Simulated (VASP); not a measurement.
# Ge (Fd-3m) in VASP: single point with PBE

Aim: the single point of Ge with PBE.

Program: VASP 6.6.1. These are calculated values, not measurements. Logs are shortened: lines on timing, memory, paths and dates and some standing lists are left out, and cuts for length are marked.

### Step 1. The cell of the first run

Symmetry: Fd-3m, No. 227, cubic system. The conventional cell has a = 5.762 Å, b = 5.762 Å, c = 5.762 Å, α = 90.00°, β = 90.00°, γ = 90.00°. Within 3.3 Å of Ge (site symmetry -43m) lie 4 Ge at 2.50 Å.

### Step 2. Single point, PBE

INCAR reads:

```
SYSTEM = Ge
  ALGO = Normal
  EDIFF = 1E-6
  ENCUT = 500
  GGA = PE
  GGA_COMPAT = .False.
  ISIF = 2
  ISMEAR = -1
  LASPH = .True.
  LCHARG = .False.
  LREAL = .False.
  LWAVE = .False.
  NBANDS = 21
  NELM = 120
  PREC = Accurate
  SIGMA = 0.06122561905347299
```

KPOINTS reads:

```
k-points
0
Gamma
  8 8 8
  0 0 0
```

POSCAR reads:

```
Ge
1.0
    0.0000000000      2.8810215319      2.8810215319
    2.8810215319      0.0000000000      2.8810215319
    2.8810215319      2.8810215319      0.0000000000
Ge
2
Direct
    0.0000000000      0.0000000000      0.0000000000
    0.2500000000      0.2500000000      0.2500000000
```

Potentials or basis: VASP PAW PBE potentials, release 64 (Ge_d).

On the command line:

```bash
cat potpaw_PBE.64/Ge_d/POTCAR > POTCAR
mpirun -np 1 vasp_std > vasp.out
```

OUTCAR:

```text
SYSTEM = Ge
   EDIFF = 1E-6
   ENCUT = 500
   GGA = PE
   ISIF = 2
   ISMEAR = -1
   LASPH = .True.
   LREAL = .False.
   NELM = 120
   PREC = Accurate

 ion  position               nearest neighbor table
   1  0.000  0.000  0.000-   2 2.50   2 2.50   2 2.50   2 2.50
   2  0.250  0.250  0.250-   1 2.50   1 2.50   1 2.50   1 2.50

  LATTYP: Found a face centered cubic cell.
 ALAT       =     5.7620430638

  Lattice vectors:

 A1 = (   0.0000000000,   2.8810215319,   2.8810215319)
 A2 = (   2.8810215319,   0.0000000000,   2.8810215319)
 A3 = (   2.8810215319,   2.8810215319,   0.0000000000)

Analysis of symmetry for initial positions (statically):
=====================================================================
 Subroutine PRICEL returns:
 Original cell was already a primitive cell.

 Routine SETGRP: Setting up the symmetry group for a
 face centered cubic supercell.

 Subroutine GETGRP returns: Found 48 space group operations
 (whereof 24 operations were pure point group operations)
 out of a pool of 48 trial point group operations.

The static configuration has the point symmetry T_d .
 The point group associated with its full space group is O_h .

Analysis of symmetry for dynamics (positions and initial velocities):
=====================================================================
 Subroutine PRICEL returns:
 Original cell was already a primitive cell.

 Routine SETGRP: Setting up the symmetry group for a
 face centered cubic supercell.

 Subroutine GETGRP returns: Found 48 space group operations
 (whereof 24 operations were pure point group operations)
 out of a pool of 48 trial point group operations.

The dynamic configuration has the point symmetry T_d .
 The point group associated with its full space group is O_h .

 Subroutine INISYM returns: Found 48 space group operations
 (whereof 24 operations are pure point group operations),
 and found     1 'primitive' translations

----------------------------------------------------------------------------------------

                                     Primitive cell

  volume of cell :      47.8266

  direct lattice vectors                    reciprocal lattice vectors
     0.000000000  2.881021532  2.881021532    -0.173549553  0.173549553  0.173549553
     2.881021532  0.000000000  2.881021532     0.173549553 -0.173549553  0.173549553
     2.881021532  2.881021532  0.000000000     0.173549553  0.173549553 -0.173549553

  length of vectors
[... 80 lines left out ...]
   ENCUT  =  500.0 eV  36.75 Ry    6.06 a.u.   7.43  7.43  7.43*2*pi/ulx,y,z
   NELM   =    120;   NELMIN=  2; NELMDL= -5     # of ELM steps
   EDIFF  = 0.1E-05   stopping-criterion for ELM
   LREAL  =      F    real-space projection
   EDIFFG = 0.1E-04   stopping-criterion for IOM
   NSW    =      0    number of steps for IOM
   IBRION =     -1    ionic relax: 0-MD 1-quasi-New 2-CG
   NFREE  =      0    steps in history (QN), initial steepest desc. (CG)
   ISIF   =      2    stress and relaxation
   ISYM   =      2    0-nonsym 1-usesym 2-fastsym
   POTIM  = 0.5000    time-step for ionic-motion
   TEBEG  =    0.0;   TEEND  =   0.0 temperature during run
   PSTRESS=    0.0 pullay stress
   NELECT =      28.0000    total number of electrons
   NUPDOWN=      -1.0000    fix difference up-down
   EMIN   =  10.00;   EMAX   =-10.00  energy-range for DOS
   EFERMI =   0.00;   METHOD = LEGACY
   ISMEAR =    -1;   SIGMA  =   0.06  broadening in eV -4-tet -1-fermi 0-gaus
   EFERMI_NEDOS =   21; number of points for ismear=-14 and -15
   IALGO  =     38    algorithm
   IMIX   =      4    mixing-type and parameters
     AMIX     =   0.40;   BMIX     =  1.00
     AMIX_MAG =   1.60;   BMIX_MAG =  1.00
  volume/ion in A,a.u.               =      23.91       161.37
  Fermi-wavevector in a.u.,A,eV,Ry     =   1.369528  2.588033 25.519192  1.875608
  Thomas-Fermi vector in A             =   2.495396
   LORBIT       =      0    0 simple, 1 ext, 2 COOP (PROOUT), +10 PAW based schemes
   GGA     = PE    functional components
   LHFCALC =     F    Hartree Fock is set to
   AEXX    =    0.0000 exact exchange contribution
   IVDW    =     0    specifies the selected vdW correction
   LEPSILON=     F    determine dielectric tensor
   LRPA    =     F    only Hartree local field effects (RPA)
 non-spin polarized calculation
  energy-cutoff  :      500.00
  volume of cell :       47.83
 maximum number of plane-waves:      1243
 NGX is ok and might be reduce to    30

 number of electron      27.9999979 magnetization

 Free energy of the ion-electron system (eV)
  ---------------------------------------------------
  ext. energy  EPLUGINS =         0.00000000
  ---------------------------------------------------
  free energy    TOTEN  =        -9.02656982 eV

  energy without entropy =       -9.02489256  energy(sigma->0) =       -9.02573119

 E-fermi :   4.4297     XC(G=0):  -9.6662

 val. band max:        4.1641095271   @ k =   0.1250   0.0000   0.0000
 cond. band min:       4.4751224860   @ k =   0.0000   0.0000   0.0000
 fundamental gap:      0.3110129589
 Fermi energy:         4.4297460734

 k-point     1 :       0.0000    0.0000    0.0000
  band No.  band energies     occupation
      1     -20.2698      2.00000
      2     -20.2698      2.00000
      3     -20.2698      2.00000
      4     -20.2377      2.00000
      5     -20.2377      2.00000
      6     -20.0550      2.00000
[... 565 lines left out ...]
     20      15.2583      0.00000
     21      15.6235      0.00000

 [... further k-points ...]

------------------------ aborting loop because EDIFF is reached ----------------------------------------

  FORCE on cell =-STRESS in cart. coord.  units (eV):
  Direction    XX          YY          ZZ          XY          YZ          ZX
  --------------------------------------------------------------------------------------
  -------------------------------------------------------------------------------------
  Total       -0.0304444     -0.0304444     -0.0304444      0.0000000      0.0000000     -0.0000000
  in kB       -1.0198803     -1.0198803     -1.0198803      0.0000000      0.0000000     -0.0000000
  external PRESSURE =      -1.0198803 kB  Pullay stress =       0.0000000 kB

 VOLUME and BASIS-vectors are now :
 -----------------------------------------------------------------------------
  energy-cutoff  :      500.00
  volume of cell :       47.83
      direct lattice vectors                 reciprocal lattice vectors
     0.000000000  2.881021532  2.881021532    -0.173549553  0.173549553  0.173549553
     2.881021532  0.000000000  2.881021532     0.173549553 -0.173549553  0.173549553
     2.881021532  2.881021532  0.000000000     0.173549553  0.173549553 -0.173549553

 POSITION                                       TOTAL-FORCE (eV/Angst)
 -----------------------------------------------------------------------------------
      0.00000      0.00000      0.00000         0.000000      0.000000      0.000000
      1.44051      1.44051      1.44051        -0.000000     -0.000000     -0.000000
 -----------------------------------------------------------------------------------
    total drift:                                0.000000      0.000000      0.000000

  FREE ENERGIE OF THE ION-ELECTRON SYSTEM (eV)
  ---------------------------------------------------
  free  energy   TOTEN  =        -9.0265698175 eV

  energy  without entropy=       -9.0248925638  energy(sigma->0) =       -9.02573119
```

It took 35 s on 1 thread of Intel Xeon 8481C, shared host; peak memory 0.17 GiB.

What came out:

```
Free energy            : -9.0266 eV
Pressure               : -0.1 GPa
Band gap on the k mesh : zero (filled and empty bands touch)
```

Caveat: semilocal functionals underestimate gaps, and a narrow one can read as zero.

The gap in the log of VASP goes by the Fermi energy; the results here count the filled bands.